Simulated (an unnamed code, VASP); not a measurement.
## Li5Be in VASP and in the unnamed code

```
CELL_PARAMETERS angstrom
4.85037 0.00000 0.00000
-2.42518 4.20054 0.00000
0.00000 0.00000 24.95040
ATOMIC_POSITIONS crystal
Li 0.16667 0.33333 0.40129
Li 0.50000 0.00000 0.44464
Li 0.16667 0.33333 0.52105
Li 0.50000 0.00000 0.55536
Li 0.83333 0.66667 0.59871
Be 0.83333 0.66667 0.47895
```

Alike in both runs: task single point; functional PBEsol; k mesh 8 × 8 × 1; occupations fermi-dirac, width 0.08 eV; no spin polarisation.

|  | VASP | unnamed code |
| --- | --- | --- |
| version | VASP 6.6.1 | unnamed code |
| potentials or method | VASP PAW PBE potentials, release 64 (Li_sv, Be), cutoff 520 eV | all-electron LAPW, scalar-relativistic |

The unnamed code gave:

* rms of the force components (eV/Å): 0.159

Task: Which values does VASP return?

Result: rms of the force components (eV/Å): 0.158.

VASP's potentials were made for PBE, not for PBEsol. The unnamed code ran all-electron here, and VASP with PAW potentials. The unnamed code's warnings: vacuum below fermi.

Noted on VASP's run: the cutoff is under 1.25 times that of the potentials, so the pressure is a little rough.

Run times:

|  | VASP | unnamed code |
| --- | --- | --- |
| wall time | not given | 9.9 s |
| run on | 1 core | 2 threads |
| processor | Intel Xeon 8259CL | Arm Neoverse N1 |
| launch command | `mpirun -np 1 vasp_std > vasp.out` | `dft run input.yaml --threads 2 --pin off --max-ram 4096MiB --backend cpu --events-out ev --progress --plain --runs-dir out` |

Each run was timed once on a host shared with other jobs, which can slow it. A time includes anything else that the run computed. The unnamed code was a development build.
